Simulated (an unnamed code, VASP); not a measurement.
## One calculation of TaN, two programs

```
Ta N
1.0
     5.26563   -0.02592   -0.01903
    -2.65526    4.59459    0.01468
    -0.01067    0.00334    2.96523
Ta N
3 3
Cartesian
  0.0594 -0.0667 -0.0555
  -0.0390 3.1197 1.5259
  2.5814 1.4438 1.5013
  2.6280 -0.0203 0.0148
  1.3468 2.3330 0.1024
  -1.3665 2.3311 -0.1323
```

Change from the starting cell: all atoms moved at random, cell strained at random.

Alike in both runs: task single point; functional PBEsol; k mesh 8 × 8 × 10; occupations gaussian, width 0.1 eV; no spin polarisation.

|  | VASP | unnamed code |
| --- | --- | --- |
| version | VASP 6.6.1 | unnamed code |
| potentials or method | VASP PAW PBE potentials, release 64 (Ta_pv, N) | scalar-relativistic, plane waves, PAW |
| plane-wave cutoff (eV) | 520 | 420 |
| valence electrons in the cell | 48 | 54 |

|  | VASP | unnamed code | unnamed code less VASP |
| --- | --- | --- | --- |
| gap on the k mesh at the Fermi level (eV) | none | none | - |
| pressure (GPa) | -10.4 | -11.2 | -0.75 |
| traceless stress, the component that is largest in VASP (GPa) | -3.68 | -3.86 | -0.178 |
| rms of the force components (eV/Å) | 0.859 | 0.851 | -0.0076 |

VASP's potentials were made for PBE, not for PBEsol. Atom by atom the forces differ by 0.012 eV/Å (rms over components). A gap of «none» marks a metal or a gap that the smearing closes. The functional is the same, so the differences come from potentials, cutoffs and numerics. VASP's potentials hold 48 valence electrons a cell and the unnamed code's 54, so a difference there can come from the potentials and not from the codes.

Neither program's run includes spin-orbit coupling.
